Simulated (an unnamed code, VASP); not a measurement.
GePt in VASP and in the unnamed code

Contents of INCAR:

```
PREC = Accurate
ENCUT = 520
EDIFF = 1E-6
ISMEAR = 0
SIGMA = 0.1
LREAL = False
LASPH = True
NELM = 80
ALGO = Normal
ISIF = 2
LWAVE = False
LCHARG = False
GGA = PS
NBANDS = 58
```

KPOINTS

```
regular mesh
0
Gamma
  9 6 6
```

The input POSCAR:

```
GePt
1.0
    3.7003360032      0.0000000000      0.0000000000
    0.0000000000      6.0924386789      0.0000000000
    0.0000000000      0.0000000000      5.7406004532
Ge Pt
4 4
Direct
    0.2500000000      0.4119771137      0.8151594241
    0.7500000000      0.5880228863      0.1848405759
    0.7500000000      0.9119771137      0.6848405759
    0.2500000000      0.0880228863      0.3151594241
    0.2500000000      0.8088406348      0.9992434690
    0.7500000000      0.1911593652      0.0007565310
    0.7500000000      0.3088406348      0.5007565310
    0.2500000000      0.6911593652      0.4992434690
```

Input for the unnamed code:

```yaml
crystal:
  lattice:
    - [3.7003360032, 0.0, 0.0]
    - [0.0, 6.0924386789, 0.0]
    - [0.0, 0.0, 5.7406004532]
  atoms:
    - { symbol: Ge, position: [0.25, 0.4119771137, 0.8151594241] }
    - { symbol: Ge, position: [0.75, 0.5880228863, 0.1848405759] }
    - { symbol: Ge, position: [0.75, 0.9119771137, 0.6848405759] }
    - { symbol: Ge, position: [0.25, 0.0880228863, 0.3151594241] }
    - { symbol: Pt, position: [0.25, 0.8088406348, 0.999243469] }
    - { symbol: Pt, position: [0.75, 0.1911593652, 0.000756531] }
    - { symbol: Pt, position: [0.75, 0.3088406348, 0.500756531] }
    - { symbol: Pt, position: [0.25, 0.6911593652, 0.499243469] }
basis:
  ecutwfc: 420
kpoints:
  mp_grid: { grid: [9, 6, 6] }
hamiltonian:
  xc: pbesol
scf:
  occupations: { method: gaussian, width: 0.1 }
output:
  forces: true
  stress: true
  eigenvalues: true
```

Alike in both runs: task single point; functional PBEsol; k mesh 9 × 6 × 6; occupations gaussian, width 0.1 eV; no spin polarisation.

```csv
,VASP,unnamed code
version,VASP 6.6.1,unnamed code
potentials or method,"VASP PAW PBE potentials, release 64 (Ge_d, Pt)","scalar-relativistic, plane waves, PAW"
plane-wave cutoff (eV),520,420
valence electrons in the cell,96,128
```

VASP gave:

- gap on the k mesh at the Fermi level (eV): none
- pressure (GPa): -0.1
- traceless stress, the component that is largest in VASP (GPa): 0.09
- rms of the force components (eV/Å): 0.007

Q: What did the unnamed code give for the same quantities?

A: gap on the k mesh at the Fermi level (eV): none; pressure (GPa): 0.0; traceless stress, the component that is largest in VASP (GPa): 0.09; rms of the force components (eV/Å): 0.007.

VASP's potentials were made for PBE, not for PBEsol. Atom by atom the forces differ by 0.002 eV/Å (rms over components). A gap of «none» marks a metal or a gap that the smearing closes. The functional is the same, so the differences come from potentials, cutoffs and numerics. VASP's potentials hold 96 valence electrons a cell and the unnamed code's 128, so a difference there can come from the potentials and not from the codes.

Neither program's run includes spin-orbit coupling.

Time and hardware:

- unnamed code: 14 s of wall time on 2 threads of an Intel Xeon Platinum 8488C (Sapphire Rapids), started by `dft run input.yaml --threads 2 --pin off --max-ram 5120MiB --backend cpu --events-out ev --progress --plain --runs-dir out`.

Each run was timed once on a host shared with other jobs, which can slow it. A run may also have computed things that aren't shown. The unnamed code was a development build.
